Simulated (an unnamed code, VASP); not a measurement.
# Two plane-wave programs on HRh8

File INCAR:

```
SYSTEM = HRh8
PREC = Accurate
ENCUT = 520
EDIFF = 1E-7
ISMEAR = 0
SIGMA = 0.1
LREAL = .False.
LASPH = .True.
NELM = 100
ALGO = Normal
ISIF = 2
LWAVE = .False.
LCHARG = .False.
LDIPOL = .True.
IDIPOL = 3
DIPOL = 0.5 0.5 0.310
GGA = PE
IVDW = 12
NBANDS = 70
```

File KPOINTS:

```
Automatic mesh
0
Gamma
  5 7 1
  0 0 0
```

POSCAR

```
HRh8
1.0
    5.3650160441      0.0000000000      0.0000000000
    0.0000000000      3.7936392259      0.0000000000
    0.0000000000      0.0000000000     21.2400770646
Rh H
8 1
Direct
    0.2500000000      0.5000000000      0.1883232338
    0.7500000000      0.5000000000      0.1883232338
    0.0000000000      0.0000000000      0.2514705570
    0.5000000000      0.0000000000      0.2514705570
    0.2500000000      0.5000000000      0.3153506346
    0.7500000000      0.5000000000      0.3153506346
    0.0000000000      0.0000000000      0.3738252475
    0.5000000000      0.0000000000      0.3738252475
    0.1666666667      0.1250000000      0.5291919154
```

Input for the unnamed code:

```yaml
crystal:
  lattice:
    - [5.3650160441, 0.0, 0.0]
    - [0.0, 3.7936392259, 0.0]
    - [0.0, 0.0, 21.2400770646]
  atoms:
    - { symbol: Rh, position: [0.25, 0.5, 0.1883232338] }
    - { symbol: Rh, position: [0.75, 0.5, 0.1883232338] }
    - { symbol: Rh, position: [0.0, 0.0, 0.251470557] }
    - { symbol: Rh, position: [0.5, 0.0, 0.251470557] }
    - { symbol: Rh, position: [0.25, 0.5, 0.3153506346] }
    - { symbol: Rh, position: [0.75, 0.5, 0.3153506346] }
    - { symbol: Rh, position: [0.0, 0.0, 0.3738252475] }
    - { symbol: Rh, position: [0.5, 0.0, 0.3738252475] }
    - { symbol: H, position: [0.1666666667, 0.125, 0.5291919154] }
basis:
  ecutwfc: 420
kpoints:
  mp_grid: { grid: [5, 7, 1] }
hamiltonian:
  xc: pbe
  pseudopotentials: { kind: paw, paw: { folder: soft_1 } }
  dispersion: d3bj
scf:
  occupations: { method: gaussian, width: 0.1 }
output:
  forces: true
  eigenvalues: true
efield:
  axis: 3
  dipole_correction: true
  ramp_width: 0.04
```

Alike in both runs: task single point; functional PBE; dispersion D3(BJ); k mesh 5 × 7 × 1; occupations gaussian, width 0.1 eV; no spin polarisation.

|  | VASP | unnamed code |
| --- | --- | --- |
| version | VASP 6.6.1 | unnamed code |
| potentials or method | VASP PAW PBE potentials, release 64 (Rh_pv, H) | scalar-relativistic, plane waves, PAW |
| plane-wave cutoff (eV) | 520 | 420 |
| valence electrons in the cell | 121 | 137 |

|  | VASP | unnamed code | unnamed code less VASP |
| --- | --- | --- | --- |
| gap on the k mesh at the Fermi level (eV) | none | none | - |
| rms of the force components (eV/Å) | 0.290 | 0.288 | -0.0012 |

Atom by atom the forces differ by 0.002 eV/Å (rms over components). A gap of «none» marks a metal or a gap that the smearing closes. VASP's potentials hold 121 valence electrons a cell and the unnamed code's 137, so a difference there can come from the potentials and not from the codes.

Run times:

- unnamed code: 41 s of wall time on 2 threads of an Arm Neoverse V1, started by `dft run input.yaml --threads 2 --pin off --max-ram 6144MiB --backend cpu --events-out ev --progress --plain --runs-dir out`.

Each time is that of a single run on a shared host, so it is rough. A run may also have computed things that aren't shown. The unnamed code was a development build. These times show the scale of the cost.
